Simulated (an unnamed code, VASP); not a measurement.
# Bi: VASP beside the unnamed code

```xyz
1
Lattice="-4.4197 4.4197 1.5065 4.4197 -4.4197 1.5065 4.4197 4.4197 -1.5065" Properties=species:S:1:pos:R:3 pbc="T T T"
Bi    0.0000    0.0000    0.0000
```

Alike in both runs: task single point; functional PBEsol; k mesh 16 × 16 × 16; occupations gaussian, width 0.1 eV; no spin polarisation.

|  | VASP | unnamed code |
| --- | --- | --- |
| version | VASP 6.6.1 | unnamed code |
| potentials or method | VASP PAW PBE potentials, release 64 (Bi_d) | scalar-relativistic, plane waves, PAW |
| plane-wave cutoff (eV) | 520 | 420 |
| valence electrons in the cell | 15 | 15 |

```csv
,VASP,unnamed code,unnamed code less VASP
gap on the k mesh at the Fermi level (eV),none,none,-
pressure (GPa),-1.2,-1.2,+0.02
"traceless stress, the component that is largest in VASP (GPa)",-2.20,-2.20,-0.001
```

VASP's potentials were made for PBE, not for PBEsol. A gap of «none» marks a metal or a gap that the smearing closes. The functional is the same, so the differences come from potentials, cutoffs and numerics.

Spin-orbit coupling is off throughout.
